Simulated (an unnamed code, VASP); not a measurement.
**Two plane-wave programs on Te**

```
Te
1.0
     3.14599    0.00000    0.00000
     0.00000    3.14599    0.00000
     0.00000    0.00000    3.14599
Te
1
Direct
  0.00000 0.00000 0.00000
```

Alike in both runs: task single point; functional r2SCAN; k mesh 11 × 11 × 11; occupations fermi-dirac, width 0.1 eV; no spin polarisation.

|  | VASP | unnamed code |
| --- | --- | --- |
| version | VASP 6.6.1 | unnamed code |
| potentials or method | VASP PAW PBE potentials, release 64 (Te) | plane waves (500 eV) with PAW, scalar-relativistic |
| plane-wave cutoff (eV) | 520 | 500 |
| valence electrons in the cell | 6 | 16 |

|  | VASP | unnamed code | unnamed code less VASP |
| --- | --- | --- | --- |
| pressure (GPa) | 2.4 | 2.4 | +0.03 |

VASP's potentials were made for PBE, not for r2SCAN. VASP's potentials hold 6 valence electrons a cell and the unnamed code's 16, so a difference there can come from the potentials and not from the codes.

Neither program's run includes spin-orbit coupling.

How long it took:

|  | VASP | unnamed code |
| --- | --- | --- |
| wall time | not given | 4.8 s |
| run on | 1 core | 1 thread |
| processor | AMD EPYC 7R13 (Zen 3) | Intel Xeon Platinum 8259CL (Skylake/Cascade Lake) |
| launch command | `mpirun -np 1 vasp_std > vasp.out` | `dft run input.yaml --threads 1 --pin off --max-ram 3584MiB --backend cpu --events-out ev --progress --plain --runs-dir out` |

Each time is that of a single run on a shared host, so it is rough. A run may also have computed things that aren't shown. The unnamed code was a development build.
